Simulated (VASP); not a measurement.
# Lu: single point with PBEsol

Crystal: Lu.

```xyz
1
Lattice="-1.9122 1.9122 1.9122 1.9122 -1.9122 1.9122 1.9122 1.9122 -1.9122" Properties=species:S:1:pos:R:3 pbc="T T T"
Lu    0.0000    0.0000    0.0000
```

This isn't the form of Lu at room conditions, which is hcp.

* Program: VASP 6.6.1
* Task: single point
* Functional: PBEsol
* Potentials or basis: VASP PAW PBE potentials, release 64 (Lu)
* Cutoff: 600 eV
* k mesh: 11 × 11 × 11
* Occupations: fermi-dirac, width 0.1 eV
* Spin: no spin polarisation

The pressure is 0.2 GPa and the band gap on the k mesh is zero (an odd number of electrons rules out a gap without spin polarisation).

Levels at points of the mesh, in eV from the Fermi level:
```tsv
k point	band 9	band 10	band 11	band 12	band 13	band 14	band 15	band 16
(0.00, 0.00, 0.00)	-4.96	-4.96	-4.96	-4.94	2.14	2.14	2.14	4.50
```

Run time: 51 s on 1 thread of Intel(R) Xeon(R) Processor (Emerald Rapids), with other jobs on the host, peak memory 0.19 GiB.

Caveat: the PAW data sets were made with another functional, which shifts forces and pressure a little; spin-orbit coupling is left out, which moves the levels of the heavy elements.
